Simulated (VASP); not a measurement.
Write the native input for VASP 6.6.1 that does the following.

```yaml
Task: single point
Functional: PBE
Dispersion: D3(BJ)
Potentials_or_basis: VASP PAW PBE potentials, release 64 (Si, C)
Cutoff: 520 eV
k_mesh: 2 × 2 × 2
Occupations: fermi-dirac, width 0.02 eV
Spin: no spin polarisation
Dipole_correction: no
Further_INCAR_settings: ALGO = Normal; EDIFF = 1e-06; NBANDS = 43
```

The structure of Si8C7 (a cell with a defect) lies in POSCAR:

```
Si8C7
1.0
    0.0000000000      4.3580000000      4.3580000000
    4.3580000000      0.0000000000      4.3580000000
    4.3580000000      4.3580000000      0.0000000000
Si C
8 7
Direct
    0.0000000000      0.0000000000      0.0000000000
    0.0000000000      0.0000000000      0.5000000000
    0.0000000000      0.5000000000      0.0000000000
    0.0000000000      0.5000000000      0.5000000000
    0.5000000000      0.0000000000      0.0000000000
    0.5000000000      0.0000000000      0.5000000000
    0.5000000000      0.5000000000      0.0000000000
    0.5000000000      0.5000000000      0.5000000000
    0.1250000000      0.1250000000      0.6250000000
    0.1250000000      0.6250000000      0.1250000000
    0.1250000000      0.6250000000      0.6250000000
    0.6250000000      0.1250000000      0.1250000000
    0.6250000000      0.1250000000      0.6250000000
    0.6250000000      0.6250000000      0.1250000000
    0.6250000000      0.6250000000      0.6250000000
```

One way to write it, as run:

INCAR

```
PREC = Accurate
ENCUT = 520
EDIFF = 1E-6
ISMEAR = -1
SIGMA = 0.02
LREAL = False
LASPH = True
NELM = 120
ALGO = Normal
ISIF = 2
LWAVE = False
LCHARG = False
GGA = PE
IVDW = 12
NBANDS = 43
GGA_COMPAT = False
```

KPOINTS

```
regular mesh
0
Gamma
  2 2 2
```

Potentials or basis: VASP PAW PBE potentials, release 64 (Si, C).

Command:

```sh
$ cat potpaw_PBE.64/Si/POTCAR potpaw_PBE.64/C/POTCAR > POTCAR
$ mpirun -np 1 vasp_std > vasp.out
```

Results of the run:

- Pressure: -3.3 GPa
- Largest force: 0.468 eV/Å
- Band gap on the k mesh: zero (filled and empty bands touch)
- Dispersion energy per atom: -0.298 eV

Caveat: the k points lie up to 0.62 Å⁻¹ apart; three body term missing.

Run time: 33 s on 1 thread of AMD EPYC 7R13 Processor (Zen 3) (shared host), peak memory 0.28 GiB.
